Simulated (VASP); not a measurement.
KCd4Ir3:

```
Cd Ir K
1.0
     2.15114    3.72588    0.00000
    -2.15114    3.72588    0.00000
     0.00000   -2.48392   11.51727
Cd Ir K
4 3 1
Cartesian
  0.0000 0.0000 3.0813
  0.0000 4.9678 8.4359
  0.0000 0.0000 10.4143
  0.0000 4.9678 1.1030
  0.0000 0.0000 7.8692
  0.0000 4.9678 3.6481
  0.0000 0.0000 0.0000
  0.0000 2.4839 5.7586
```

Base run:

```yaml
Program: VASP 6.6.1
Functional: PBE
Potentials_or_basis: VASP PAW PBE potentials, release 64 (Cd, Ir, K_sv)
Cutoff: 520 eV
k_mesh: 5 × 5 × 5
Occupations: fermi-dirac, width 0.1 eV
Spin: no spin polarisation
Hubbard_terms: Ir d U = 3.0 eV
```

Its results: pressure 6.1 GPa; largest force 1.290 eV/Å.

The run is repeated on the same cell with these changes: hubbard terms from Ir d U = 3.0 eV to none. What comes out?

Pressure 8.2 GPa; largest force 1.543 eV/Å.

Caveats: the cell stands under pressure; forces of over 1 eV/Å act on the atoms, so gaps and moduli don't describe the material at rest; U without spin polarisation on a metal has little footing (at least some runs); the U is typed as a test and isn't derived for this compound (at least some runs).

Wall times with 8 atoms in the input: PBE single point, 87 s; PBE+U single point, 99 s. They ran on one MPI rank of Intel Xeon 6975P-C (Granite Rapids). Launch command: `mpirun -np 1 vasp_std > vasp.out`. The times give a sense of scale, and aren't a controlled comparison. The hosts were shared with other jobs, which can slow a run.
